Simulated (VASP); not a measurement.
# Hf4Te (P6/mmm) in VASP: notebook

The runs below take Hf4Te through single point, with PBE.

Everything below comes from runs of VASP 6.6.1. Logs are shortened: lines on timing, memory, paths and dates and some standing lists are left out, and cuts for length are marked.

**1. The cell of the first run**

Symmetry: P6/mmm, No. 191, hexagonal system. Conventional cell: a = 5.132 Å, b = 5.132 Å, c = 5.610 Å, α = 90.00°, β = 90.00°, γ = 120.00°. Within 3.6 Å of Hf (site symmetry 3m) lie 5 Hf at 2.76 to 2.96 Å and 3 Te at 3.29 Å. Within 4.3 Å of Te (site symmetry 6/mmm) lie 12 Hf at 3.29 Å.

The cell was generated, and may not be a known phase.

**2. Single point, PBE**

INCAR reads:

```
SYSTEM = Hf4Te
PREC = Accurate
ENCUT = 500
EDIFF = 1E-6
ISMEAR = 0
SIGMA = 0.2
LREAL = .False.
LASPH = .True.
NELM = 120
ALGO = Normal
ISIF = 2
LWAVE = .False.
LCHARG = .False.
GGA = PE
NBANDS = 31
GGA_COMPAT = .False.
```

KPOINTS reads:

```
regular mesh
0
Gamma
  5 5 2
  0 0 0
```

POSCAR reads:

```
Hf4Te
1.0
    5.1324228691     -0.0000000036      0.0000000000
   -2.5662114314      4.4448085894      0.0000000000
    0.0000000000      0.0000000000      5.6095936149
Hf Te
4 1
Direct
    0.3333333333      0.6666666667      0.7456916598
    0.3333333333      0.6666666667      0.2543083402
    0.6666666667      0.3333333333      0.2543083402
    0.6666666667      0.3333333333      0.7456916598
    0.0000000000      0.0000000000      0.0000000000
```

Potentials or basis: VASP PAW PBE potentials, release 64 (Hf_pv, Te).

The run is started by

```console
cat potpaw_PBE.64/Hf_pv/POTCAR potpaw_PBE.64/Te/POTCAR > POTCAR
mpirun -np 1 vasp_std > vasp.out
```

OUTCAR:

```text
SYSTEM = Hf4Te
   PREC = Accurate
   ENCUT = 500
   EDIFF = 1E-6
   ISMEAR = 0
   LREAL = .False.
   LASPH = .True.
   NELM = 120
   ISIF = 2
   GGA = PE

 ion  position               nearest neighbor table
   1  0.333  0.667  0.746-   2 2.76   2 2.85   4 2.96   4 2.96   4 2.96   5 3.29   5 3.29   5 3.29

   2  0.333  0.667  0.254-   1 2.76   1 2.85   3 2.96   3 2.96   3 2.96   5 3.29   5 3.29   5 3.29

   3  0.667  0.333  0.254-   4 2.76   4 2.85   2 2.96   2 2.96   2 2.96   5 3.29   5 3.29   5 3.29

   4  0.667  0.333  0.746-   3 2.76   3 2.85   1 2.96   1 2.96   1 2.96   5 3.29   5 3.29   5 3.29

   5  0.000  0.000  0.000-   1 3.29   2 3.29   3 3.29   4 3.29   1 3.29   2 3.29   3 3.29   4 3.29
                             3 3.29   4 3.29   1 3.29   2 3.29

  LATTYP: Found a hexagonal cell.
 ALAT       =     5.1324228691
 C/A-ratio  =     1.0929718299

  Lattice vectors:

 A1 = (   5.1324228691,  -0.0000000036,   0.0000000000)
 A2 = (  -2.5662114314,   4.4448085894,   0.0000000000)
 A3 = (   0.0000000000,   0.0000000000,   5.6095936149)

Analysis of symmetry for initial positions (statically):
=====================================================================
 Subroutine PRICEL returns:
 Original cell was already a primitive cell.

 Routine SETGRP: Setting up the symmetry group for a
 hexagonal supercell.

 Subroutine GETGRP returns: Found 24 space group operations
 (whereof 24 operations were pure point group operations)
 out of a pool of 24 trial point group operations.

The static configuration has the point symmetry D_6h.

Analysis of symmetry for dynamics (positions and initial velocities):
=====================================================================
 Subroutine PRICEL returns:
 Original cell was already a primitive cell.

 Routine SETGRP: Setting up the symmetry group for a
 hexagonal supercell.

 Subroutine GETGRP returns: Found 24 space group operations
 (whereof 24 operations were pure point group operations)
 out of a pool of 24 trial point group operations.

The dynamic configuration has the point symmetry D_6h.

 Subroutine INISYM returns: Found 24 space group operations
 (whereof 24 operations are pure point group operations),
 and found     1 'primitive' translations

----------------------------------------------------------------------------------------

                                     Primitive cell

  volume of cell :     127.9696

  direct lattice vectors                    reciprocal lattice vectors
     5.132422869 -0.000000004  0.000000000     0.194839752  0.112490783  0.000000000
    -2.566211431  4.444808589  0.000000000     0.000000000  0.224981567  0.000000000
     0.000000000  0.000000000  5.609593615     0.000000000  0.000000000  0.178266033

  length of vectors
     5.132422869  5.132422869  5.609593615     0.224981567  0.224981567  0.178266033

  position of ions in fractional coordinates (direct lattice)
     0.333333333  0.666666667  0.745691660
     0.333333333  0.666666667  0.254308340
     0.666666667  0.333333333  0.254308340
     0.666666667  0.333333333  0.745691660
     0.000000000  0.000000000  0.000000000

  ion indices of the primitive-cell ions
   primitive index   ion index
                 1           1
                 2           2
                 3           3
                 4           4
                 5           5

----------------------------------------------------------------------------------------

 KPOINTS: regular mesh

Automatic generation of k-mesh.
 Grid dimensions read from file:
 generate k-points for:    5    5    2

 Generating k-lattice:

  Cartesian coordinates                     Fractional coordinates (reciprocal lattice)
     0.038967950  0.022498157  0.000000000     0.200000000  0.000000000  0.000000000
     0.000000000  0.044996313  0.000000000    -0.000000000  0.200000000  0.000000000
     0.000000000  0.000000000  0.089133016     0.000000000  0.000000000  0.500000000

  Length of vectors
     0.044996313  0.044996313  0.089133016

  Shift w.r.t. Gamma in fractional coordinates (k-lattice)
     0.000000000  0.000000000  0.000000000

 Subroutine IBZKPT returns following result:
 ===========================================

 Found     10 irreducible k-points:

 Following reciprocal coordinates:
            Coordinates               Weight
  0.000000  0.000000  0.000000      1.000000
  0.200000 -0.000000  0.000000      6.000000
  0.400000 -0.000000  0.000000      6.000000
  0.200000  0.200000  0.000000      6.000000
  0.400000  0.200000  0.000000      6.000000
  0.000000  0.000000  0.500000      1.000000
  0.200000 -0.000000  0.500000      6.000000
  0.400000 -0.000000  0.500000      6.000000
  0.200000  0.200000  0.500000      6.000000
  0.400000  0.200000  0.500000      6.000000
   k-points           NKPTS =     10   k-points in BZ     NKDIM =     10   number of bands    NBANDS=     31
   number of dos      NEDOS =    301   number of ions     NIONS =      5
   total plane-waves  NPLWV =  67200
   dimension x,y,z NGX =    40 NGY =   40 NGZ =   42
   dimension x,y,z NGXF=    80 NGYF=   80 NGZF=   84
   ions per type =               4   1
   NGX,Y,Z   is equivalent  to a cutoff of  12.96, 12.96, 12.45 a.u.
   NGXF,Y,Z  is equivalent  to a cutoff of  25.91, 25.91, 24.89 a.u.
 SYSTEM =  Hf4Te
   PREC   = accura    normal or accurate (medium, high low for compatibility)
   ISTART =      0    job   : 0-new  1-cont  2-samecut
   ICHARG =      2    charge: 1-file 2-atom 10-const
   ISPIN  =      1    spin polarized calculation?
   LNONCOLLINEAR =      F non collinear calculations
   LSORBIT =      F    spin-orbit coupling
   LASPH  =      T    aspherical Exc in radial PAW
   ENCUT  =  500.0 eV  36.75 Ry    6.06 a.u.   9.36  9.36 10.23*2*pi/ulx,y,z
   NELM   =    120;   NELMIN=  2; NELMDL= -5     # of ELM steps
   EDIFF  = 0.1E-05   stopping-criterion for ELM
   LREAL  =      F    real-space projection
   EDIFFG = 0.1E-04   stopping-criterion for IOM
   NSW    =      0    number of steps for IOM
   IBRION =     -1    ionic relax: 0-MD 1-quasi-New 2-CG
   NFREE  =      0    steps in history (QN), initial steepest desc. (CG)
   ISIF   =      2    stress and relaxation
   ISYM   =      2    0-nonsym 1-usesym 2-fastsym
   POTIM  = 0.5000    time-step for ionic-motion
   TEBEG  =    0.0;   TEEND  =   0.0 temperature during run
   PSTRESS=    0.0 pullay stress
   NELECT =      46.0000    total number of electrons
   NUPDOWN=      -1.0000    fix difference up-down
   EMIN   =  10.00;   EMAX   =-10.00  energy-range for DOS
   EFERMI =   0.00;   METHOD = LEGACY
   ISMEAR =     0;   SIGMA  =   0.20  broadening in eV -4-tet -1-fermi 0-gaus
   EFERMI_NEDOS =   21; number of points for ismear=-14 and -15
   IALGO  =     38    algorithm
   IMIX   =      4    mixing-type and parameters
     AMIX     =   0.40;   BMIX     =  1.00
     AMIX_MAG =   1.60;   BMIX_MAG =  1.00
  volume/ion in A,a.u.               =      25.59       172.72
  Fermi-wavevector in a.u.,A,eV,Ry     =   1.164015  2.199669 18.434946  1.354930
  Thomas-Fermi vector in A             =   2.300558
   LORBIT       =      0    0 simple, 1 ext, 2 COOP (PROOUT), +10 PAW based schemes
   GGA     = PE    functional components
   LHFCALC =     F    Hartree Fock is set to
   AEXX    =    0.0000 exact exchange contribution
   IVDW    =     0    specifies the selected vdW correction
   LEPSILON=     F    determine dielectric tensor
   LRPA    =     F    only Hartree local field effects (RPA)
 non-spin polarized calculation
 Gauss-broadening in eV      SIGMA  =   0.20
  energy-cutoff  :      500.00
  volume of cell :      127.97
 maximum number of plane-waves:      3296
 NGX is ok and might be reduce to    40

 number of electron      46.0000001 magnetization

 Free energy of the ion-electron system (eV)
  ---------------------------------------------------
  ext. energy  EPLUGINS =         0.00000000
  ---------------------------------------------------
  free energy    TOTEN  =       -39.52904352 eV

  energy without entropy =      -39.40357097  energy(sigma->0) =      -39.46630724

 E-fermi :   4.9676     XC(G=0): -10.4752

 val. band max:        4.9507422431   @ k =   0.2000  -0.0000   0.5000
 cond. band min:       4.9831558461   @ k =   0.4000  -0.0000   0.5000
 fundamental gap:      0.0324136030
 Fermi energy:         4.9676310107

 k-point     1 :       0.0000    0.0000    0.0000
  band No.  band energies     occupation
      1     -26.4050      2.00000
      2     -26.2432      2.00000
      3     -25.9967      2.00000
      4     -25.9967      2.00000
      5     -25.8337      2.00000
      6     -25.8337      2.00000
[... 23 lines left out ...]
     30       6.9267      0.00000
     31       6.9267      0.00000

 k-point     2 :       0.2000   -0.0000    0.0000
  band No.  band energies     occupation
      1     -26.3915      2.00000
      2     -26.2568      2.00000
      3     -26.0131      2.00000
      4     -25.9625      2.00000
      5     -25.8480      2.00000
      6     -25.8004      2.00000
[... 23 lines left out ...]
     30       7.4361      0.00000
     31       8.6112      0.00000

 k-point     3 :       0.4000   -0.0000    0.0000
  band No.  band energies     occupation
      1     -26.3599      2.00000
      2     -26.2883      2.00000
      3     -26.0376      2.00000
      4     -25.8907      2.00000
      5     -25.8696      2.00000
      6     -25.7301      2.00000
[... 23 lines left out ...]
     30       7.7778      0.00000
     31       8.4259      0.00000

 k-point     4 :       0.2000    0.2000    0.0000
  band No.  band energies     occupation
      1     -26.3678      2.00000
      2     -26.2805      2.00000
      3     -26.0409      2.00000
      4     -25.8926      2.00000
      5     -25.8723      2.00000
      6     -25.7337      2.00000
[... 23 lines left out ...]
     30       7.2941      0.00000
     31       7.8638      0.00000

 k-point     5 :       0.4000    0.2000    0.0000
  band No.  band energies     occupation
      1     -26.3408      2.00000
      2     -26.3075      2.00000
      3     -26.0587      2.00000
      4     -25.8879      2.00000
      5     -25.8153      2.00000
      6     -25.6652      2.00000
[... 23 lines left out ...]
     30       7.8427      0.00000
     31       8.4034      0.00000

 k-point     6 :       0.0000    0.0000    0.5000
  band No.  band energies     occupation
      1     -25.9253      2.00000
      2     -25.9253      2.00000
      3     -25.9067      2.00000
      4     -25.9067      2.00000
      5     -25.8745      2.00000
      6     -25.7423      2.00000
[... 23 lines left out ...]
     30       6.8494      0.00000
     31       6.9400      0.00000

 k-point     7 :       0.2000   -0.0000    0.5000
  band No.  band energies     occupation
      1     -25.9404      2.00000
      2     -25.9224      2.00000
      3     -25.8914      2.00000
      4     -25.8737      2.00000
      5     -25.8636      2.00000
      6     -25.7531      2.00000
[... 23 lines left out ...]
     30       7.0259      0.00000
     31       7.0515      0.00000

 k-point     8 :       0.4000   -0.0000    0.5000
  band No.  band energies     occupation
      1     -25.9630      2.00000
      2     -25.9458      2.00000
      3     -25.8382      2.00000
      4     -25.8219      2.00000
      5     -25.8047      2.00000
      6     -25.7765      2.00000
[... 23 lines left out ...]
     30       7.5020      0.00000
     31       7.7774      0.00000

 k-point     9 :       0.2000    0.2000    0.5000
  band No.  band energies     occupation
      1     -25.9659      2.00000
      2     -25.9489      2.00000
      3     -25.8445      2.00000
      4     -25.8245      2.00000
      5     -25.8066      2.00000
      6     -25.7708      2.00000
[... 23 lines left out ...]
     30       7.1566      0.00000
     31       7.3577      0.00000

 k-point    10 :       0.4000    0.2000    0.5000
  band No.  band energies     occupation
      1     -25.9823      2.00000
      2     -25.9661      2.00000
      3     -25.8228      2.00000
      4     -25.7978      2.00000
      5     -25.7438      2.00000
      6     -25.7341      2.00000
[... 23 lines left out ...]
     30       7.2709      0.00000
     31       7.5236      0.00000

------------------------ aborting loop because EDIFF is reached ----------------------------------------

  FORCE on cell =-STRESS in cart. coord.  units (eV):
  Direction    XX          YY          ZZ          XY          YZ          ZX
  --------------------------------------------------------------------------------------
  -------------------------------------------------------------------------------------
  Total        0.0867267      0.0867267      0.2716373      0.0000000      0.0000000     -0.0000000
  in kB        1.0858169      1.0858169      3.4008942      0.0000000      0.0000000     -0.0000000
  external PRESSURE =       1.8575093 kB  Pullay stress =       0.0000000 kB

 VOLUME and BASIS-vectors are now :
 -----------------------------------------------------------------------------
  energy-cutoff  :      500.00
  volume of cell :      127.97
      direct lattice vectors                 reciprocal lattice vectors
     5.132422869 -0.000000004  0.000000000     0.194839752  0.112490783  0.000000000
    -2.566211431  4.444808589  0.000000000     0.000000000  0.224981567  0.000000000
     0.000000000  0.000000000  5.609593615     0.000000000  0.000000000  0.178266033

 POSITION                                       TOTAL-FORCE (eV/Angst)
 -----------------------------------------------------------------------------------
      0.00000      2.96321      4.18303         0.000000      0.000000     -0.018011
      0.00000      2.96321      1.42657         0.000000     -0.000000      0.018011
      2.56621      1.48160      1.42657        -0.000000      0.000000      0.018011
      2.56621      1.48160      4.18303        -0.000000      0.000000     -0.018011
      0.00000      0.00000      0.00000        -0.000000     -0.000000      0.000000
 -----------------------------------------------------------------------------------
    total drift:                                0.000000     -0.000000      0.000000

  FREE ENERGIE OF THE ION-ELECTRON SYSTEM (eV)
  ---------------------------------------------------
  free  energy   TOTEN  =       -39.5290435156 eV

  energy  without entropy=      -39.4035709688  energy(sigma->0) =      -39.46630724
```

It took 35 s on 1 thread of Intel Xeon (Emerald Rapids), shared host; peak memory 0.25 GiB.

Results:

```
Free energy            : -39.5290 eV
Pressure               : 0.2 GPa
Largest force          : 0.018 eV/Å
Band gap on the k mesh : zero (bands 23 and 24 overlap by 0.91 eV)
```

Forces on the atoms (eV/Å):
```
Hf   0.000  0.000 -0.018
Hf   0.000  0.000  0.018
Hf   0.000  0.000  0.018
Hf   0.000  0.000 -0.018
Te   0.000  0.000  0.000
```

Stress tensor (GPa, compression positive):
```
0.11 0.00 0.00
0.00 0.11 0.00
0.00 0.00 0.34
```

Caveat: the k points lie up to 0.56 Å⁻¹ apart, too coarse for converged energies and pressures of a metal; spin-orbit coupling is left out, which moves the levels of the heavy elements.

**3. Single point, PBE**

This run uses another cell than the first one, of 26.68 Å³/atom.

Edit INCAR of step 2 so:

```diff
@@ -12,4 +12,6 @@
 LWAVE = .False.
-LCHARG = .False.
+LCHARG = .True.
 GGA = PE
+LELF = .True.
+LVHAR = .True.
 NBANDS = 31
```

KPOINTS is that of step 2.

POSCAR reads:

```
Hf4Te
1.0
    5.1976892216      0.0000000000      0.0000000000
   -2.5988446108      4.5013309068      0.0000000000
    0.0000000000      0.0000000000      5.7019964720
Hf Te
4 1
Direct
    0.3333333333      0.6666666667      0.0000000000
    0.6666666667      0.3333333333      0.0000000000
    0.3333333333      0.6666666667      0.5000000000
    0.6666666667      0.3333333333      0.5000000000
    0.0000000000      0.0000000000      0.0000000000
```

Potentials or basis: VASP PAW PBE potentials, release 64 (Hf_pv, Te).

The run is started by

```console
cat potpaw_PBE.64/Hf_pv/POTCAR potpaw_PBE.64/Te/POTCAR > POTCAR
mpirun -np 1 vasp_std > vasp.out
```

It took 68 s on 1 thread of Intel Xeon 8481C, shared host; peak memory 0.25 GiB.

Results (log left out):

- Free energy: -39.1736 eV
- Pressure: -0.2 GPa
- Band gap on the k mesh: zero (bands 23 and 24 overlap by 0.59 eV)

Levels at points of the mesh, in eV from the Fermi level:
```
           k point  band 19  band 20  band 21  band 22  band 23  band 24  band 25  band 26
(0.00, 0.00, 0.00)    -1.76    -1.76    -1.58    -0.37    -0.08    -0.08     0.53     0.53
(0.00, 0.00, 0.50)    -0.73    -0.73    -0.68    -0.68     0.03     0.03     0.35     0.47
```

Caveat: the k points lie up to 0.55 Å⁻¹ apart, too coarse for converged energies and pressures of a metal; spin-orbit coupling is left out, which moves the levels of the heavy elements.

**4. Single point, PBE**

This run uses another cell than the first one, of 33.25 Å³/atom.

Edit INCAR of step 3 so:

```diff
@@ -12,6 +12,4 @@
 LWAVE = .False.
-LCHARG = .True.
+LCHARG = .False.
 GGA = PE
-LELF = .True.
-LVHAR = .True.
 NBANDS = 31
```

KPOINTS reads:

```
regular mesh
0
Gamma
  4 4 3
  0 0 0
```

POSCAR reads:

```
Hf4Te
1.0
    5.9466643862      0.0000000000      0.0000000000
   -2.9733321931      5.1499624262      0.0000000000
    0.0000000000      0.0000000000      5.4277864632
Hf Te
4 1
Direct
    0.5000000000      0.0000000000      0.0000000000
    0.0000000000      0.5000000000      0.0000000000
    0.5000000000      0.5000000000      0.0000000000
    0.0000000000      0.0000000000      0.0000000000
    0.0000000000      0.0000000000      0.5000000000
```

The run is started by

```console
cat potpaw_PBE.64/Hf_pv/POTCAR potpaw_PBE.64/Te/POTCAR > POTCAR
mpirun -np 1 vasp_std > vasp.out
```

It took 54 s on 1 thread of Intel Xeon 8481C, shared host; peak memory 0.3 GiB.

Results (log left out):

* Free energy: -38.0495 eV
* Pressure: 0.0 GPa
* Band gap on the k mesh: zero (bands 23 and 24 overlap by 0.75 eV)

Stress tensor (GPa, compression positive):
```
-0.03  0.00  0.00
 0.00 -0.03  0.00
 0.00  0.00  0.06
```

Levels at points of the mesh, in eV from the Fermi level:
```csv
k point,band 20,band 21,band 22,band 23,band 24,band 25,band 26,band 27
"(0.00, 0.00, 0.00)",-2.52,-1.44,-1.44,-1.04,-0.52,1.25,1.25,1.67
"(0.50, 0.00, 0.00)",-0.71,-0.63,-0.60,-0.44,-0.41,0.27,0.51,0.53
```

Caveat: the k points lie up to 0.39 Å⁻¹ apart, too coarse for converged energies and pressures of a metal; spin-orbit coupling is left out, which moves the levels of the heavy elements.

**5. Overview**

```csv
cell,k mesh,gap on the mesh (eV),pressure (GPa)
"a = 5.132, b = 5.132, c = 5.610 Å, angles 90.0, 90.0, 120.0°, 5 atoms, atomic positions A",5 × 5 × 2,none,0.2
"a = 5.198, b = 5.198, c = 5.702 Å, angles 90.0, 90.0, 120.0°, 5 atoms, atomic positions B",5 × 5 × 2,none,-0.2
"a = 5.947, b = 5.947, c = 5.428 Å, angles 90.0, 90.0, 120.0°, 5 atoms, atomic positions C",4 × 4 × 3,none,0.0
```

Alike in all rows: task single point; level PBE; potentials or basis VASP PAW PBE potentials, release 64 (Hf_pv, Te); no spin polarisation; cutoff (eV) 500; smearing gaussian 0.2 eV.

Caveats: all runs use coarse meshes; spin-orbit coupling is left out, which moves the levels of the heavy elements.

Total energies depend on the potentials used, so only differences within one code and one set of settings carry meaning.

The gap in the log of VASP goes by the Fermi energy; the results here count the filled bands.